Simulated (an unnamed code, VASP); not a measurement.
PtSe2 in VASP and in the unnamed code

```
Pt Se
1.0
     3.72400    0.00000    0.00000
    -3.72400    6.45016    0.00000
     0.00000    0.00000    5.06200
Pt Se
2 4
Direct
  0.00000 0.00000 0.00000
  0.00000 0.50000 0.00000
  0.33333 0.33333 0.25000
  0.66667 0.16667 0.75000
  0.33333 0.83333 0.25000
  0.66667 0.66667 0.75000
```

Alike in both runs: task single point; functional PBE; k mesh 6 × 6 × 4; occupations gaussian, width 0.05 eV; collinear spin; Hubbard terms Pt d U = 8.0 eV.

|  | VASP | unnamed code |
| --- | --- | --- |
| version | VASP 6.6.1 | unnamed code |
| potentials or method | VASP PAW PBE potentials, release 64 (Pt, Se) | scalar-relativistic, plane waves, PAW |
| plane-wave cutoff (eV) | 520 | 420 |
| valence electrons in the cell | 44 | 100 |

The unnamed code gave:

- gap on the k mesh at the Fermi level (eV): none
- pressure (GPa): 8.1
- rms of the force components (eV/Å): 0.381
- net moment per atom (μB): 0.00

Problem. What did VASP give for the same quantities?

Solution. gap on the k mesh at the Fermi level (eV): none; pressure (GPa): 1.0; rms of the force components (eV/Å): 0.040; net moment per atom (μB): 0.00.

The programs project onto different local orbitals, so the same U acts differently, and such runs can settle in different states. A gap of «none» marks a metal or a gap that the smearing closes. VASP's potentials hold 44 valence electrons a cell and the unnamed code's 100, so a difference there can come from the potentials and not from the codes. The unnamed code's warnings: anti translation declined, filled band counts differ across k points, given moment on shells, seeded moment not kept.

Spin-orbit coupling is off throughout.

Time and hardware:

|  | VASP | unnamed code |
| --- | --- | --- |
| wall time | not given | 64 s |
| run on | 1 core | 4 threads |
| processor | Intel Xeon Platinum 8488C (Sapphire Rapids) | Intel Xeon Platinum 8488C (Sapphire Rapids) |
| launch command | `mpirun -np 1 vasp_std > vasp.out` | `dft run input.yaml --threads 4 --pin off --max-ram 6144MiB --backend cpu --events-out ev --progress --plain --runs-dir out` |

Each time is that of a single run on a host shared with other jobs, which can slow it. A run may also have computed things that aren't shown. The unnamed code was a development build.
